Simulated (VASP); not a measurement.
# Sn4F in VASP: notebook, part 2 of 2

VASP 6.6.1. Earlier steps stand in the parts before.

## 3. Relaxation of cell and atoms, PBE

This run uses another cell than the first one, of 26.08 Å³/atom.

INCAR reads:

```
  PREC = Accurate
  ENCUT = 600
  EDIFF = 1E-6
  ISMEAR = 0
  SIGMA = 0.1
  LREAL = F
  LASPH = T
  NELM = 100
  ALGO = Normal
  ISIF = 3
  LWAVE = F
  LCHARG = F
  GGA = PE
  IBRION = 2
  NSW = 100
  EDIFFG = -0.01
  KPAR = 4
```

KPOINTS reads:

```
Automatic mesh
0
Gamma
  8 4 8
```

POSCAR reads:

```
Sn4F
1.0
    5.1021290298      0.0000000000      0.0000000000
    0.0000000000      9.2279436585      0.0000000000
   -0.0717137802      0.0000000000      5.5396974798
Sn F
8 2
Direct
    0.5547217270      0.1591267219      0.2201910687
    0.4452782730      0.6591267219      0.2798089313
    0.9476857424      0.8638436703      0.1582934220
    0.0523142576      0.3638436703      0.3417065780
    0.0523142576      0.1361563297      0.8417065780
    0.9476857424      0.6361563297      0.6582934220
    0.5547217270      0.3408732781      0.7201910687
    0.4452782730      0.8408732781      0.7798089313
    0.0000000000      0.0000000000      0.5000000000
    0.0000000000      0.5000000000      0.0000000000
```

Potentials or basis: VASP PAW PBE potentials, release 64 (Sn_d, F).

The run is started by

```sh
> cat potpaw_PBE.64/Sn_d/POTCAR potpaw_PBE.64/F/POTCAR > POTCAR
> mpirun -np 4 vasp_std > vasp.out
```

OUTCAR:

```text
PREC = Accurate
   ENCUT = 600
   EDIFF = 1E-6
   ISMEAR = 0
   LREAL = F
   LASPH = T
   NELM = 100
   ISIF = 3
   GGA = PE
   IBRION = 2
   NSW = 100
   EDIFFG = -0.01

 ion  position               nearest neighbor table
   1  0.555  0.159  0.220-   4 3.23   7 3.24   7 3.24   4 3.26   5 3.30   5 3.32   3 3.40
   2  0.445  0.659  0.280-   3 3.23   8 3.24   8 3.24   3 3.26   6 3.30   6 3.32   4 3.40
   3  0.948  0.864  0.158-   9 2.28   5 3.11   2 3.23   2 3.26   8 3.30   8 3.32   1 3.40   6 3.48
                             6 3.48
   4  0.052  0.364  0.342-  10 2.28   6 3.11   1 3.23   1 3.26   7 3.30   7 3.32   2 3.40   5 3.48
                             5 3.48
   5  0.052  0.136  0.842-   9 2.28   3 3.11   7 3.23   7 3.26   1 3.30   1 3.32   8 3.40   4 3.48
                             4 3.48
   6  0.948  0.636  0.658-  10 2.28   4 3.11   8 3.23   8 3.26   2 3.30   2 3.32   7 3.40   3 3.48
                             3 3.48
   7  0.555  0.341  0.720-   5 3.23   1 3.24   1 3.24   5 3.26   4 3.30   4 3.32   6 3.40
[... 443 lines left out ...]

 val. band max:        6.5068585765   @ k =   0.1250   0.0000   0.3750
 cond. band min:       6.5140101255   @ k =   0.3750   0.2500   0.0000
 fundamental gap:      0.0071515491
 Fermi energy:         6.5117302795

 k-point     1 :       0.0000    0.0000    0.0000
  band No.  band energies     occupation
      1     -17.2152      2.00000
      2     -17.2079      2.00000
      3     -15.1088      2.00000
      4     -15.1066      2.00000
      5     -15.1020      2.00000
      6     -15.0943      2.00000
[... 1861 lines left out ...]
     74      10.0815      0.00000
     75      10.2065      0.00000

 [... further k-points ...]

------------------------ aborting loop because EDIFF is reached ----------------------------------------

  FORCE on cell =-STRESS in cart. coord.  units (eV):
  Direction    XX          YY          ZZ          XY          YZ          ZX
  --------------------------------------------------------------------------------------
  -------------------------------------------------------------------------------------
  Total       -0.0153906     -0.0901401     -0.0709924      0.0000000      0.0000000     -0.0364582
  in kB       -0.0952543     -0.5578877     -0.4393801      0.0000000      0.0000000     -0.2256438
  external PRESSURE =      -0.3641740 kB  Pullay stress =       0.0000000 kB
[... 25 lines left out ...]
  FREE ENERGIE OF THE ION-ELECTRON SYSTEM (eV)
  ---------------------------------------------------
  free  energy   TOTEN  =       -39.1356200638 eV

  energy  without entropy=      -39.1156127785  energy(sigma->0) =      -39.12561642

 reached required accuracy - stopping structural energy minimisation
```

OSZICAR:

```text
N       E                     dE             d eps       ncg     rms          rms(c)
DAV:   1     0.178323619585E+04    0.17832E+04   -0.63981E+04 16495   0.280E+03
DAV:   2     0.335455154305E+03   -0.14478E+04   -0.14112E+04 15300   0.809E+02
DAV:   3    -0.163937897820E+01   -0.33709E+03   -0.32236E+03 16113   0.279E+02
[... 173 lines left out ...]
DAV:   1    -0.391357491878E+02   -0.13646E-03   -0.39767E-03 18069   0.458E-01    0.701E-02
DAV:   2    -0.391356411957E+02    0.10799E-03   -0.33080E-04 17845   0.168E-01    0.303E-02
DAV:   3    -0.391356184390E+02    0.22757E-04   -0.92448E-05 19050   0.825E-02    0.998E-03
DAV:   4    -0.391356198681E+02   -0.14290E-05   -0.17713E-05 18711   0.414E-02    0.568E-03
DAV:   5    -0.391356200638E+02   -0.19574E-06   -0.48712E-06 12829   0.196E-02
  19 F= -.39135620E+02 E0= -.39125616E+02  d E =-.215606E-03
```

It took 63 min on 4 MPI ranks of Intel Xeon 6975P-C (Granite Rapids), shared host; peak memory 1.6 GiB.

Results:

```
Free energy                           : -39.1356 eV
Relaxed volume                        : 25.89 Å³/atom
Relaxed cell                          : a = 5.064 Å, b = 9.305 Å, c = 5.495 Å, α = 90.00°, β = 89.10°, γ = 90.00°
Space group after relaxing (to 0.1 Å) : P2_1/c (No. 14)
Energy gained by relaxing             : 1.4 meV/atom
Ionic steps                           : 19
Pressure after relaxing               : 0.0 GPa
Largest force after relaxing          : 0.007 eV/Å
Band gap on the k mesh                : zero (bands 63 and 64 overlap by 2.00 eV)
```

Forces on the atoms (eV/Å):
```
Sn   0.000 -0.003  0.007
Sn   0.000 -0.003 -0.007
Sn  -0.001  0.001 -0.006
Sn   0.001  0.001  0.006
Sn   0.001 -0.001  0.006
Sn  -0.001 -0.001 -0.006
Sn   0.000  0.003  0.007
Sn   0.000  0.003 -0.007
F    0.000  0.000  0.000
F    0.000  0.000  0.000
```

Step by step:
```csv
step,energy change (eV),largest force (eV/Å),pressure (GPa),volume (Å³)
1,0.0000,0.0538,-0.14,260.82
2,-0.0034,0.0567,-0.02,259.95
3,-0.0065,0.0663,0.28,257.90
4,-0.0087,0.0555,0.15,258.44
5,-0.0099,0.0438,0.00,259.05
6,-0.0100,0.0405,-0.03,259.21
7,-0.0111,0.0328,-0.03,259.23
8,-0.0123,0.0185,-0.03,259.26
9,-0.0118,0.0567,-0.02,259.33
10,-0.0126,0.0228,-0.04,259.29
11,-0.0128,0.0226,0.00,258.96
12,-0.0129,0.0241,0.11,258.31
13,-0.0130,0.0227,0.12,258.31
14,-0.0133,0.0174,0.09,258.32
15,-0.0135,0.0125,0.06,258.32
16,-0.0135,0.0126,0.05,258.32
17,-0.0137,0.0093,0.03,258.52
18,-0.0137,0.0053,-0.05,258.95
19,-0.0137,0.0073,-0.04,258.87
```

Final structure:
```
CELL_PARAMETERS angstrom
5.06345 0.00000 0.07222
0.00000 9.30463 0.00000
0.00823 0.00000 5.49472
ATOMIC_POSITIONS crystal
Sn 0.55302 0.15454 0.22174
Sn 0.44698 0.65454 0.27826
Sn 0.94421 0.86233 0.15863
Sn 0.05579 0.36233 0.34137
Sn 0.05579 0.13767 0.84137
Sn 0.94421 0.63767 0.65863
Sn 0.55302 0.34546 0.72174
Sn 0.44698 0.84546 0.77826
F 0.00000 0.00000 0.50000
F 0.00000 0.50000 0.00000
```

Caveat: spin-orbit coupling is left out, which moves the levels of the heavy elements.

## 4. Single point, PBE

INCAR reads:

```
PREC = Accurate
ENCUT = 520
EDIFF = 1E-7
ISMEAR = 0
SIGMA = 0.1
LREAL = False
LASPH = True
NELM = 80
ALGO = Normal
ISIF = 2
LWAVE = False
LCHARG = True
GGA = PE
LELF = True
LVHAR = True
NBANDS = 74
```

KPOINTS reads:

```
Automatic mesh
0
Gamma
  4 2 4
```

POSCAR reads:

```
Sn4F
1.0
    5.1532321433      0.0000000000      0.0000000000
    0.0000000000      9.1681326435      0.0000000000
   -0.0615579709      0.0000000000      5.4810980540
Sn F
8 2
Direct
    0.0556624331      0.4095759961      0.4697576626
    0.9438434304      0.9091635521      0.5280353689
    0.4438658819      0.1105879321      0.4102242563
    0.5548806425      0.6121465442      0.5900705895
    0.5548806425      0.3878534558      0.0900705895
    0.4438658819      0.8894120679      0.9102242563
    0.0556624331      0.5904240039      0.9697576626
    0.9438434304      0.0908364479      0.0280353689
    0.4978925230      0.2481373168      0.7517770448
    0.4978925230      0.7518626832      0.2517770448
```

The run is started by

```sh
> cat potpaw_PBE.64/Sn_d/POTCAR potpaw_PBE.64/F/POTCAR > POTCAR
> mpirun -np 1 vasp_std > vasp.out
```

It took 7.2 min on 1 thread of Intel Xeon Platinum 8488C (Sapphire Rapids), shared host; peak memory 0.46 GiB.

The run converged. Its results:

| Item | Value |
| --- | --- |
| Free energy | -39.1120 eV |
| Pressure | 0.3 GPa |
| Largest force | 0.103 eV/Å |
| Band gap on the k mesh | zero (bands 63 and 64 overlap by 1.97 eV) |

Forces on the atoms (eV/Å):
```
Sn  -0.022 -0.057  0.002
Sn   0.018 -0.049  0.010
Sn  -0.010  0.012 -0.102
Sn   0.018 -0.021  0.098
Sn   0.018  0.021  0.098
Sn  -0.010 -0.012 -0.102
Sn  -0.022  0.057  0.002
Sn   0.018  0.049  0.010
F   -0.004  0.008 -0.007
F   -0.004 -0.008 -0.007
```

Stress tensor (GPa, compression positive):
```
-0.25  0.00  0.03
 0.00  0.33  0.00
 0.03  0.00  0.82
```

Levels at points of the mesh, in eV from the Fermi level:
| k point | band 59 | band 60 | band 61 | band 62 | band 63 | band 64 | band 65 | band 66 | band 67 | band 68 |
| --- | --- | --- | --- | --- | --- | --- | --- | --- | --- | --- |
| (0.00, 0.00, 0.00) | -2.40 | -2.36 | -0.90 | -0.82 | -0.27 | 0.30 | 0.89 | 1.32 | 1.80 | 1.85 |
| (0.50, 0.00, 0.00) | -1.85 | -1.50 | -1.16 | -1.02 | -0.56 | -0.46 | 0.30 | 0.63 | 1.29 | 1.48 |
| (0.00, 0.50, 0.00) | -1.94 | -1.93 | -0.39 | -0.39 | 0.25 | 0.25 | 0.68 | 0.70 | 1.27 | 1.30 |
| (0.50, 0.50, 0.00) | -1.92 | -1.92 | -0.91 | -0.90 | 0.30 | 0.31 | 0.85 | 0.86 | 1.64 | 1.65 |
| (0.00, 0.00, 0.50) | -1.44 | -1.44 | -1.14 | -1.14 | -0.41 | -0.41 | 0.44 | 0.44 | 1.06 | 1.06 |
| (0.50, 0.00, 0.50) | -2.50 | -2.50 | -0.10 | -0.10 | 1.06 | 1.06 | 1.69 | 1.69 | 2.02 | 2.02 |
| (0.00, 0.50, 0.50) | -1.87 | -1.87 | -1.06 | -1.06 | -0.79 | -0.79 | 1.11 | 1.11 | 1.46 | 1.46 |
| (0.50, 0.50, 0.50) | -1.49 | -1.49 | -1.37 | -1.37 | -0.91 | -0.91 | 3.15 | 3.15 | 3.46 | 3.46 |

Caveat: spin-orbit coupling is left out, which moves the levels of the heavy elements.

## 5. Single point, PBE

This run uses another cell than the first one, of 26.08 Å³/atom.

INCAR reads:

```
PREC = Accurate
ENCUT = 520
EDIFF = 1E-6
ISMEAR = 0
SIGMA = 0.1
LREAL = F
LASPH = T
NELM = 100
ALGO = Normal
ISIF = 2
LWAVE = F
LCHARG = F
GGA = PE
NBANDS = 74
```

KPOINTS reads:

```
regular mesh
0
Gamma
  4 2 4
```

POSCAR reads:

```
Sn4F
1.0
    5.1021265710      0.0000000000     -0.0050089934
    0.0000000000      9.2279436585      0.0000000000
   -0.0662751713      0.0000000000      5.5397652148
Sn F
8 2
Direct
    0.0526572978      0.4086210379      0.4712843485
    0.9463786933      0.9087452651      0.5275656548
    0.4456213131      0.1133379862      0.4093867018
    0.5535520360      0.6128648674      0.5905349371
    0.5535520360      0.3871351326      0.0905349371
    0.4456213131      0.8866620138      0.9093867018
    0.0526572978      0.5913789621      0.9712843485
    0.9463786933      0.0912547349      0.0275656548
    0.4979355707      0.2494943159      0.7510932798
    0.4979355707      0.7505056841      0.2510932798
```

Potentials or basis: VASP PAW PBE potentials, release 64 (Sn_d, F).

The run is started by

```sh
> cat potpaw_PBE.64/Sn_d/POTCAR potpaw_PBE.64/F/POTCAR > POTCAR
> mpirun -np 1 vasp_std > vasp.out
```

OUTCAR:

```text
PREC = Accurate
   ENCUT = 520
   EDIFF = 1E-6
   ISMEAR = 0
   LREAL = F
   LASPH = T
   NELM = 100
   ISIF = 2
   GGA = PE

 ion  position               nearest neighbor table
   1  0.053  0.409  0.471-   4 3.24   4 3.24   7 3.24   7 3.24   5 3.29   5 3.34   3 3.40
   2  0.946  0.909  0.528-   3 3.24   8 3.24   8 3.24   3 3.24   6 3.30   6 3.34   4 3.41
   3  0.446  0.113  0.409-   9 2.28   5 3.14   2 3.24   2 3.24   8 3.30   8 3.34   1 3.40   6 3.47
                             6 3.47
   4  0.554  0.613  0.591-  10 2.28   6 3.14   1 3.24   1 3.24   7 3.29   7 3.34   2 3.41   5 3.47
                             5 3.47
   5  0.554  0.387  0.091-   9 2.28   3 3.14   7 3.24   7 3.24   1 3.29   1 3.34   8 3.41   4 3.47
                             4 3.47
   6  0.446  0.887  0.909-  10 2.28   4 3.14   8 3.24   8 3.24   2 3.30   2 3.34   7 3.40   3 3.47
                             3 3.47
   7  0.053  0.591  0.971-   5 3.24   5 3.24   1 3.24   1 3.24   4 3.29   4 3.34   6 3.40
   8  0.946  0.091  0.028-   6 3.24   2 3.24   2 3.24   6 3.24   3 3.30   3 3.34   5 3.41
   9  0.498  0.249  0.751-   5 2.28   3 2.28
  10  0.498  0.751  0.251-   4 2.28   6 2.28

  LATTYP: Found a simple monoclinic cell.
 ALAT       =     5.1021290298
[... 212 lines left out ...]
      6     -15.1778      2.00000
[... 1529 lines left out ...]
     73      10.8166      0.00000
     74      10.8709      0.00000

------------------------ aborting loop because EDIFF is reached ----------------------------------------

  FORCE on cell =-STRESS in cart. coord.  units (eV):
  Direction    XX          YY          ZZ          XY          YZ          ZX
  --------------------------------------------------------------------------------------
  -------------------------------------------------------------------------------------
  Total       -0.5896849     -0.1556117     -0.0925035      0.0000000      0.0000000     -0.0787740
  in kB       -3.6223310     -0.9558956     -0.5682330      0.0000000      0.0000000     -0.4838949
  external PRESSURE =      -1.7154865 kB  Pullay stress =       0.0000000 kB

 VOLUME and BASIS-vectors are now :
 -----------------------------------------------------------------------------
  energy-cutoff  :      520.00
  volume of cell :      260.82
      direct lattice vectors                 reciprocal lattice vectors
     5.102126571  0.000000000 -0.005008993     0.195999008  0.000000000  0.002344841
     0.000000000  9.227943658  0.000000000     0.000000000  0.108366505  0.000000000
    -0.066275171  0.000000000  5.539765215     0.000177220  0.000000000  0.180515185

 POSITION                                       TOTAL-FORCE (eV/Angst)
 -----------------------------------------------------------------------------------
      0.23743      3.77073      2.61054        -0.004643      0.001965      0.005917
      4.79358      8.38585      2.91785         0.004750      0.004648     -0.002841
      2.24648      1.04588      2.26567        -0.006731     -0.029435     -0.029479
      2.78515      5.65548      3.26865         0.006194     -0.020063      0.031058
      2.81829      3.57246      0.49877         0.006194      0.020063      0.031058
      2.21335      8.18207      5.03556        -0.006731      0.029435     -0.029479
      0.20429      5.45721      5.38042        -0.004643     -0.001965      0.005917
      4.82672      0.84209      0.14797         0.004750     -0.004648     -0.002841
      2.49075      2.30232      4.15839         0.000430      0.000855     -0.004655
      2.52389      6.92562      1.38850         0.000430     -0.000855     -0.004655
 -----------------------------------------------------------------------------------
    total drift:                                0.000242      0.000000     -0.000091

  FREE ENERGIE OF THE ION-ELECTRON SYSTEM (eV)
  ---------------------------------------------------
  free  energy   TOTEN  =       -39.1278862457 eV

  energy  without entropy=      -39.1189474434  energy(sigma->0) =      -39.12341684
```

It took 5.7 min on 1 thread of Intel Xeon Platinum 8488C (Sapphire Rapids), shared host; peak memory 0.47 GiB.

Results:

```
Free energy            : -39.1279 eV
Pressure               : -0.2 GPa
Largest force          : 0.042 eV/Å
Band gap on the k mesh : zero (bands 63 and 64 overlap by 1.98 eV)
```

Forces on the atoms (eV/Å):
```
Sn  -0.005  0.002  0.006
Sn   0.005  0.005 -0.003
Sn  -0.007 -0.029 -0.029
Sn   0.006 -0.020  0.031
Sn   0.006  0.020  0.031
Sn  -0.007  0.029 -0.029
Sn  -0.005 -0.002  0.006
Sn   0.005 -0.005 -0.003
F    0.000  0.001 -0.005
F    0.000 -0.001 -0.005
```

Levels at points of the mesh, in eV from the Fermi level:
| k point | band 60 | band 61 | band 62 | band 63 | band 64 | band 65 | band 66 | band 67 |
| --- | --- | --- | --- | --- | --- | --- | --- | --- |
| (0.00, 0.00, 0.00) | -2.25 | -0.83 | -0.79 | -0.25 | 0.28 | 0.90 | 1.28 | 1.82 |
| (0.50, 0.00, 0.00) | -1.52 | -1.14 | -0.99 | -0.63 | -0.47 | 0.34 | 0.63 | 1.25 |
| (0.00, 0.50, 0.00) | -1.91 | -0.46 | -0.46 | 0.32 | 0.33 | 0.72 | 0.73 | 1.29 |
| (0.50, 0.50, 0.00) | -1.93 | -0.87 | -0.86 | 0.29 | 0.29 | 0.80 | 0.81 | 1.60 |
| (0.00, 0.00, 0.50) | -1.31 | -1.04 | -1.04 | -0.42 | -0.42 | 0.46 | 0.46 | 1.06 |
| (0.50, 0.00, 0.50) | -2.51 | -0.13 | -0.13 | 1.01 | 1.01 | 1.60 | 1.60 | 1.92 |
| (0.00, 0.50, 0.50) | -1.81 | -0.96 | -0.96 | -0.68 | -0.68 | 1.12 | 1.12 | 1.44 |
| (0.50, 0.50, 0.50) | -1.49 | -1.40 | -1.40 | -0.97 | -0.97 | 3.05 | 3.05 | 3.45 |

Caveat: spin-orbit coupling is left out, which moves the levels of the heavy elements.

## 6. Overview

| task | cell | k mesh | cutoff (eV) | gap on the mesh (eV) | pressure (GPa) | largest force (eV/Å) |
| --- | --- | --- | --- | --- | --- | --- |
| single point | a = 5.069, b = 9.286, c = 5.494 Å, angles 90.0, 89.4, 90.0°, 10 atoms, atomic positions A | 8 × 4 × 8 | 520 | none | -0.1 | 0.02 |
| relaxation of cell and atoms | relaxed from a = 5.102, b = 9.228, c = 5.540 Å, angles 90.0, 90.7, 90.0°, 10 atoms, atomic positions B | 8 × 4 × 8 | 600 | none | 0.0 | 0.01 |
| single point | a = 5.153, b = 9.168, c = 5.481 Å, angles 90.0, 90.6, 90.0°, 10 atoms, atomic positions C | 4 × 2 × 4 | 520 | none | 0.3 | 0.10 |
| single point | a = 5.102, b = 9.228, c = 5.540 Å, angles 90.0, 90.7, 90.0°, 10 atoms, atomic positions D | 4 × 2 × 4 | 520 | none | -0.2 | 0.04 |

Alike in all rows: level PBE; potentials or basis VASP PAW PBE potentials, release 64 (Sn_d, F); no spin polarisation; smearing gaussian 0.1 eV.

Caveats: spin-orbit coupling is left out, which moves the levels of the heavy elements.

Total energies depend on the potentials used, so only differences within one code and one set of settings carry meaning.

The gap in the log of VASP goes by the Fermi energy; the results here count the filled bands.